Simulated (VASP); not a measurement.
# Si5HS in VASP: single point with LDA

Aim: the single point of Si5HS with LDA.

Everything below comes from runs of VASP 6.6.1. Logs are shortened: lines on timing, memory, paths and dates and some standing lists are left out, and cuts for length are marked.

## Step 1: The cell of the first run

The cell holds a slab with vacuum, 14 atoms: a = 3.819 Å, b = 3.819 Å, c = 31.954 Å, α = 90.00°, β = 90.00°, γ = 120.00°.

## Step 2: Single point, LDA

File INCAR:

```
SYSTEM = Si5HS
PREC = Accurate
ENCUT = 400
EDIFF = 1E-6
ISMEAR = 0
SIGMA = 0.03
LREAL = .FALSE.
LASPH = .TRUE.
NELM = 120
ALGO = Normal
ISIF = 2
LWAVE = .FALSE.
LCHARG = .FALSE.
LDIPOL = .TRUE.
IDIPOL = 3
DIPOL = 0.5 0.5 0.500
NBANDS = 40
GGA_COMPAT = .FALSE.
NELMDL = -8
```

File KPOINTS:

```
regular mesh
0
G
  9 9 1
  0 0 0
```

File POSCAR:

```
Si5HS
1.0
    3.8194131132      0.0000000000      0.0000000000
   -1.9097065069      3.3077088241      0.0000000000
    0.0000000000      0.0000000000     31.9537474406
Si S H
10 2 2
Direct
    0.0115150808      0.0055241391      0.2928873541
    0.6775971530      0.3385214889      0.3170213458
    0.6665475746      0.3333732170      0.3902495793
    0.3331591531      0.6666568294      0.4146474633
    0.3333489940      0.6666877094      0.4878144399
   -0.0000255547     -0.0000259211      0.5121856118
    0.0001651058      0.0000054019      0.5853526088
    0.6667765084      0.3332889329      0.6097504443
    0.6557326938      0.3281432358      0.6829786999
    0.3218144476      0.6611404501      0.7071127370
    0.2747298775      0.6368985323      0.7741130149
    0.0586225345      0.0297778009      0.2258873131
    0.6846673472      0.8419019072      0.7806374863
   -0.3513179155     -0.1752267238      0.2193650087
```

Potentials or basis: VASP PAW LDA potentials, release 64 (Si, S, H).

Run with:

```console
$ cat potpaw_LDA.64/Si/POTCAR potpaw_LDA.64/S/POTCAR potpaw_LDA.64/H/POTCAR > POTCAR
$ mpirun -np 1 vasp_std > vasp.out
```

OUTCAR:

```text
SYSTEM = Si5HS
   PREC = Accurate
   ENCUT = 400
   EDIFF = 1E-6
   ISMEAR = 0
   LREAL = .FALSE.
   LASPH = .TRUE.
   NELM = 120
   ISIF = 2
   NELMDL = -8

 ion  position               nearest neighbor table
   1  0.012  0.006  0.293-  12 2.15   2 2.33   2 2.34   2 2.34
   2  0.678  0.339  0.317-   1 2.33   1 2.34   1 2.34   3 2.34
   3  0.667  0.333  0.390-   4 2.34   4 2.34   4 2.34   2 2.34
   4  0.333  0.667  0.415-   5 2.34   3 2.34   3 2.34   3 2.34
   5  0.333  0.667  0.488-   4 2.34   6 2.34   6 2.34   6 2.34
   6  1.000  1.000  0.512-   7 2.34   5 2.34   5 2.34   5 2.34
   7  0.000  0.000  0.585-   6 2.34   8 2.34   8 2.34   8 2.34
   8  0.667  0.333  0.610-   7 2.34   7 2.34   7 2.34   9 2.34
   9  0.656  0.328  0.683-  10 2.33  10 2.34  10 2.34   8 2.34
  10  0.322  0.661  0.707-  11 2.15   9 2.33   9 2.34   9 2.34
  11  0.275  0.637  0.774-  13 1.37  10 2.15
  12  0.059  0.030  0.226-  14 1.37   1 2.15
  13  0.685  0.842  0.781-  11 1.37
  14  0.649  0.825  0.219-  12 1.37

  LATTYP: Found a hexagonal cell.
 ALAT       =     3.8194131132
 C/A-ratio  =     8.3661406854

  Lattice vectors:

 A1 = (   3.8194131132,   0.0000000000,   0.0000000000)
 A2 = (  -1.9097065069,   3.3077088241,   0.0000000000)
 A3 = (   0.0000000000,   0.0000000000,  31.9537474406)

Analysis of symmetry for initial positions (statically):
=====================================================================
 Subroutine PRICEL returns:
 Original cell was already a primitive cell.

 Routine SETGRP: Setting up the symmetry group for a
 hexagonal supercell.

 Subroutine GETGRP returns: Found  1 space group operations
 (whereof  1 operations were pure point group operations)
 out of a pool of 24 trial point group operations.

The static configuration has the point symmetry C_1 .

Analysis of symmetry for dynamics (positions and initial velocities):
=====================================================================
 Subroutine PRICEL returns:
 Original cell was already a primitive cell.

 Routine SETGRP: Setting up the symmetry group for a
 hexagonal supercell.

 Subroutine GETGRP returns: Found  1 space group operations
 (whereof  1 operations were pure point group operations)
 out of a pool of 24 trial point group operations.

The dynamic configuration has the point symmetry C_1 .

 Subroutine INISYM returns: Found  1 space group operations
 (whereof  1 operations are pure point group operations),
 and found     1 'primitive' translations

----------------------------------------------------------------------------------------

                                     Primitive cell

  volume of cell :     403.6879

  direct lattice vectors                    reciprocal lattice vectors
     3.819413113  0.000000000  0.000000000     0.261820330  0.151162032  0.000000000
    -1.909706507  3.307708824  0.000000000     0.000000000  0.302324072  0.000000000
     0.000000000  0.000000000 31.953747441     0.000000000  0.000000000  0.031295234

  length of vectors
     3.819413113  3.819413123 31.953747441     0.302324073  0.302324072  0.031295234

  position of ions in fractional coordinates (direct lattice)
     0.011515081  0.005524139  0.292887354
     0.677597153  0.338521489  0.317021346
     0.666547575  0.333373217  0.390249579
     0.333159153  0.666656829  0.414647463
     0.333348994  0.666687709  0.487814440
     0.999974445  0.999974079  0.512185612
     0.000165106  0.000005402  0.585352609
     0.666776508  0.333288933  0.609750444
     0.655732694  0.328143236  0.682978700
     0.321814448  0.661140450  0.707112737
     0.274729878  0.636898532  0.774113015
     0.058622535  0.029777801  0.225887313
     0.684667347  0.841901907  0.780637486
     0.648682085  0.824773276  0.219365009

  ion indices of the primitive-cell ions
   primitive index   ion index
                 1           1
                 2           2
                 3           3
                 4           4
                 5           5
                 6           6
                 7           7
                 8           8
                 9           9
                10          10
                11          11
                12          12
                13          13
                14          14

----------------------------------------------------------------------------------------

 KPOINTS: regular mesh

Automatic generation of k-mesh.
 Grid dimensions read from file:
 generate k-points for:    9    9    1

 Generating k-lattice:

  Cartesian coordinates                     Fractional coordinates (reciprocal lattice)
     0.029091148  0.016795781  0.000000000     0.111111111  0.000000000  0.000000000
     0.000000000  0.033591564  0.000000000     0.000000000  0.111111111  0.000000000
     0.000000000  0.000000000  0.031295234     0.000000000  0.000000000  1.000000000

  Length of vectors
     0.033591564  0.033591564  0.031295234

  Shift w.r.t. Gamma in fractional coordinates (k-lattice)
     0.000000000  0.000000000  0.000000000

 Subroutine IBZKPT returns following result:
 ===========================================

 Found     41 irreducible k-points:

 Following reciprocal coordinates:
            Coordinates               Weight
  0.000000  0.000000  0.000000      1.000000
  0.111111  0.000000  0.000000      2.000000
  0.000000  0.111111  0.000000      2.000000
 -0.111111  0.111111  0.000000      2.000000
  0.222222  0.000000  0.000000      2.000000
  0.000000  0.222222  0.000000      2.000000
[... 16 lines left out ...]
  0.333333  0.111111  0.000000      2.000000
 -0.111111  0.444444  0.000000      2.000000
 [... further k-points ...]
   k-points           NKPTS =     41   k-points in BZ     NKDIM =     41   number of bands    NBANDS=     40
   number of dos      NEDOS =    301   number of ions     NIONS =     14
   total plane-waves  NPLWV = 164640
   dimension x,y,z NGX =    28 NGY =   28 NGZ =  210
   dimension x,y,z NGXF=    56 NGYF=   56 NGZF=  420
   ions per type =              10   2   2
   NGX,Y,Z   is equivalent  to a cutoff of  12.19, 12.19, 10.93 a.u.
   NGXF,Y,Z  is equivalent  to a cutoff of  24.37, 24.37, 21.85 a.u.
 SYSTEM =  Si5HS
   PREC   = accura    normal or accurate (medium, high low for compatibility)
   ISTART =      0    job   : 0-new  1-cont  2-samecut
   ICHARG =      2    charge: 1-file 2-atom 10-const
   ISPIN  =      1    spin polarized calculation?
   LNONCOLLINEAR =      F non collinear calculations
   LSORBIT =      F    spin-orbit coupling
   LASPH  =      T    aspherical Exc in radial PAW
   ENCUT  =  400.0 eV  29.40 Ry    5.42 a.u.   6.23  6.23 52.11*2*pi/ulx,y,z
   NELM   =    120;   NELMIN=  2; NELMDL= -8     # of ELM steps
   EDIFF  = 0.1E-05   stopping-criterion for ELM
   LREAL  =      F    real-space projection
   EDIFFG = 0.1E-04   stopping-criterion for IOM
   NSW    =      0    number of steps for IOM
   IBRION =     -1    ionic relax: 0-MD 1-quasi-New 2-CG
   NFREE  =      0    steps in history (QN), initial steepest desc. (CG)
   ISIF   =      2    stress and relaxation
   ISYM   =      2    0-nonsym 1-usesym 2-fastsym
   POTIM  = 0.5000    time-step for ionic-motion
   TEBEG  =    0.0;   TEEND  =   0.0 temperature during run
   PSTRESS=    0.0 pullay stress
   NELECT =      54.0000    total number of electrons
   NUPDOWN=      -1.0000    fix difference up-down
   EMIN   =  10.00;   EMAX   =-10.00  energy-range for DOS
   EFERMI =   0.00;   METHOD = LEGACY
   ISMEAR =     0;   SIGMA  =   0.03  broadening in eV -4-tet -1-fermi 0-gaus
   EFERMI_NEDOS =   21; number of points for ismear=-14 and -15
   IALGO  =     38    algorithm
   IMIX   =      4    mixing-type and parameters
     AMIX     =   0.40;   BMIX     =  1.00
     AMIX_MAG =   1.60;   BMIX_MAG =  1.00
  volume/ion in A,a.u.               =      28.83       194.59
  Fermi-wavevector in a.u.,A,eV,Ry     =   0.837255  1.582182  9.537618  0.700995
  Thomas-Fermi vector in A             =   1.951114
   LORBIT       =      0    0 simple, 1 ext, 2 COOP (PROOUT), +10 PAW based schemes
   GGA     = CA    functional components
   LHFCALC =     F    Hartree Fock is set to
   AEXX    =    0.0000 exact exchange contribution
   IVDW    =     0    specifies the selected vdW correction
   LEPSILON=     F    determine dielectric tensor
   LRPA    =     F    only Hartree local field effects (RPA)
 non-spin polarized calculation
 Gauss-broadening in eV      SIGMA  =   0.03
  energy-cutoff  :      400.00
  volume of cell :      403.69
 maximum number of plane-waves:      7365
 NGX is ok and might be reduce to    28
   NGX = 13   NGY = 13   NGZ =105

 dipolmoment           0.000000      0.000000     -0.000010 electrons x Angstroem

 number of electron      54.0000002 magnetization

 dipolmoment           0.000000      0.000000      0.000002 electrons x Angstroem

 Free energy of the ion-electron system (eV)
  ---------------------------------------------------
  ext. energy  EPLUGINS =         0.00000000
  ---------------------------------------------------
  free energy    TOTEN  =       -76.87017048 eV

  energy without entropy =      -76.87017048  energy(sigma->0) =      -76.87017048

 E-fermi :   1.5811     XC(G=0):  -6.3182

 val. band max:        1.4579480904   @ k =   0.0000   0.0000   0.0000
 cond. band min:       1.9553053672   @ k =   0.0000   0.4444   0.0000
 fundamental gap:      0.4973572769
 Fermi energy:         1.5810792296

 k-point     1 :       0.0000    0.0000    0.0000
  band No.  band energies     occupation
      1     -12.7175      2.00000
      2     -12.7174      2.00000
      3     -10.6264      2.00000
      4     -10.2451      2.00000
      5      -9.6756      2.00000
      6      -9.0384      2.00000
[... 31 lines left out ...]
     38       4.6325      0.00000
     39       4.6541      0.00000

 k-point     2 :       0.1111    0.0000    0.0000
  band No.  band energies     occupation
      1     -12.6480      2.00000
      2     -12.6479      2.00000
      3     -10.4821      2.00000
      4     -10.1041      2.00000
      5      -9.5384      2.00000
      6      -8.9027      2.00000
[... 31 lines left out ...]
     38       4.8217      0.00000
     39       4.8641      0.00000

 k-point     3 :       0.0000    0.1111    0.0000
  band No.  band energies     occupation
      1     -12.6581      2.00000
      2     -12.6580      2.00000
      3     -10.4823      2.00000
      4     -10.1049      2.00000
      5      -9.5397      2.00000
      6      -8.9045      2.00000
[... 832 lines left out ...]
 k-point    23 :       0.3333    0.1111    0.0000
  band No.  band energies     occupation
      1     -12.1124      2.00000
      2     -12.1123      2.00000
      3      -8.8620      2.00000
      4      -8.5444      2.00000
      5      -8.0615      2.00000
      6      -7.4844      2.00000
[... 31 lines left out ...]
     38       5.3242      0.00000
     39       5.4678      0.00000

 k-point    24 :      -0.1111    0.4444    0.0000
  band No.  band energies     occupation
      1     -12.2134      2.00000
      2     -12.2133      2.00000
      3      -8.8660      2.00000
      4      -8.5569      2.00000
      5      -8.0822      2.00000
      6      -7.5117      2.00000
[... 31 lines left out ...]
     38       5.2323      0.00000
     39       5.5848      0.00000

 [... further k-points ...]

 [bands above 39 left out]

------------------------ aborting loop because EDIFF is reached ----------------------------------------

 vacuum level on the upper side and lower side of the slab       (xc-potential included)        -0.185        -0.185

  FORCE on cell =-STRESS in cart. coord.  units (eV):
  Direction    XX          YY          ZZ          XY          YZ          ZX
  --------------------------------------------------------------------------------------
  -------------------------------------------------------------------------------------
  Total       -0.4527718      0.1844163     -0.1372421     -0.5629053      0.0165880      0.0155544
  in kB       -1.7969843      0.7319211     -0.5446937     -2.2340876      0.0658355      0.0617331
  external PRESSURE =      -0.5365856 kB  Pullay stress =       0.0000000 kB

 VOLUME and BASIS-vectors are now :
 -----------------------------------------------------------------------------
  energy-cutoff  :      400.00
  volume of cell :      403.69
      direct lattice vectors                 reciprocal lattice vectors
     3.819413113  0.000000000  0.000000000     0.261820330  0.151162032  0.000000000
    -1.909706507  3.307708824  0.000000000     0.000000000  0.302324072  0.000000000
     0.000000000  0.000000000 31.953747441     0.000000000  0.000000000  0.031295234

 POSITION                                       TOTAL-FORCE (eV/Angst)
 -----------------------------------------------------------------------------------
      0.03343      0.01827      9.35885         0.002392      0.000466     -0.017281
      1.94155      1.11973     10.13002        -0.000295      0.002407      0.001539
      1.90918      1.10270     12.46994         0.001059     -0.001197     -0.001753
     -0.00065      2.20511     13.24954        -0.000821      0.000665      0.000055
      0.00002      2.20521     15.58750         0.000927     -0.000830     -0.000809
      1.90966      3.30762     16.36625        -0.000932      0.000826      0.000840
      0.00062      0.00002     18.70421         0.000787     -0.000682     -0.000109
      1.91021      1.10242     19.48381        -0.001021      0.001217      0.001765
      1.87786      1.08540     21.82373         0.000226     -0.002440     -0.001473
     -0.03344      2.18686     22.59490        -0.002209     -0.000366      0.017363
     -0.16698      2.10667     24.73581         0.024183      0.015321     -0.008208
      0.16704      0.09850      7.21795        -0.024383     -0.015435      0.008328
      1.00724      2.78477     24.94429        -0.021256     -0.012601     -0.003631
      0.90251      2.72811      7.00953         0.021343      0.012649      0.003373
 -----------------------------------------------------------------------------------
    total drift:                                0.000104      0.000064      0.000016

  FREE ENERGIE OF THE ION-ELECTRON SYSTEM (eV)
  ---------------------------------------------------
  free  energy   TOTEN  =       -76.8701704768 eV

  energy  without entropy=      -76.8701704767  energy(sigma->0) =      -76.87017048

 vacuum level on the upper side and lower side of the slab         6.311         6.311
```

Wall time 16 min (1 thread of AMD EPYC 7R13 (Zen 3), shared host); peak memory 0.51 GiB.

What came out:

- Free energy: -76.8702 eV
- Largest force: 0.030 eV/Å
- Band gap on the k mesh: 0.50 eV (least direct gap 1.31 eV)

Forces in eV/Å, atoms in the order of the input:
```
Si   0.002  0.000 -0.017
Si   0.000  0.002  0.002
Si   0.001 -0.001 -0.002
Si  -0.001  0.001  0.000
Si   0.001 -0.001 -0.001
Si  -0.001  0.001  0.001
Si   0.001 -0.001  0.000
Si  -0.001  0.001  0.002
Si   0.000 -0.002 -0.001
Si  -0.002  0.000  0.017
S    0.024  0.015 -0.008
S   -0.024 -0.015  0.008
H   -0.021 -0.013 -0.004
H    0.021  0.013  0.003
```

Levels at points of the mesh, in eV from the valence-band top:
| k point | band 25 | band 26 | band 27 | band 28 | band 29 | band 30 |
| --- | --- | --- | --- | --- | --- | --- |
| (0.00, 0.00, 0.00) | -0.24 | -0.10 | 0.00 | 1.31 | 1.40 | 1.58 |
